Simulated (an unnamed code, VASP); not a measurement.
**Two plane-wave programs on ZnCd5O6**

```
Zn Cd O
1.0
     3.30348   -0.00125    0.02520
    -0.00029    4.78940   -0.00037
     0.07606    0.00001    9.94933
Zn Cd O
1 5 6
Direct
  0.99653 0.03014 0.49940
  0.01404 0.00163 0.82771
  0.50045 0.50100 0.99993
  0.98743 0.00173 0.17202
  0.49335 0.50635 0.33852
  0.50609 0.50609 0.66140
  0.01470 0.49980 0.83154
  0.50032 0.00043 0.00018
  0.98595 0.49993 0.16861
  0.44409 0.99420 0.35082
  0.99959 0.46473 0.49991
  0.55746 0.99397 0.64995
```

Change from the starting cell: cell x1, atoms moved at random (sigma 0.05 Å) and cell strained at random (1.5 %), then relaxed without symmetry.

Alike in both runs: functional PBE; k mesh 6 × 6 × 2; occupations gaussian, width 0.2 eV; no spin polarisation.

The unnamed code relaxed the structure, and its values are those at the end. VASP's run is a single point on that final structure, the one shown.

```csv
,VASP,unnamed code
version,VASP 6.6.1,unnamed code
potentials or method,"VASP PAW PBE potentials, release 64 (Zn, Cd_sv_GW, O)","scalar-relativistic, plane waves, PAW"
plane-wave cutoff (eV),700,420
valence electrons in the cell,148,148
```

```tsv
	VASP	unnamed code	unnamed code less VASP
gap on the k mesh at the Fermi level (eV)	none	none	-
pressure (GPa)	-0.1	0.0	+0.07
rms of the force components (eV/Å)	0.013	0.001	-0.0124
```

A gap of «none» marks a metal or a gap that the smearing closes. With one functional, cell and mesh, what is left measures potentials, basis and numerics.

How long it took:

|  | unnamed code | VASP |
| --- | --- | --- |
| wall time | 240 s | not given |
| run on | 4 threads | 1 core |
| processor | Intel Xeon Platinum 8259CL (Skylake/Cascade Lake) | Intel Xeon Platinum 8488C (Sapphire Rapids) |
| launch command | `dft run input.yaml --threads 4 --pin off --max-ram 8192MiB --backend cpu --events-out ev --progress --plain --runs-dir out` | `mpirun -np 1 vasp_std > vasp.out` |

Each run was timed once on a host shared with other jobs, which can slow it. The unnamed code's time covers its whole relaxation, of 12 steps. The unnamed code was a development build.
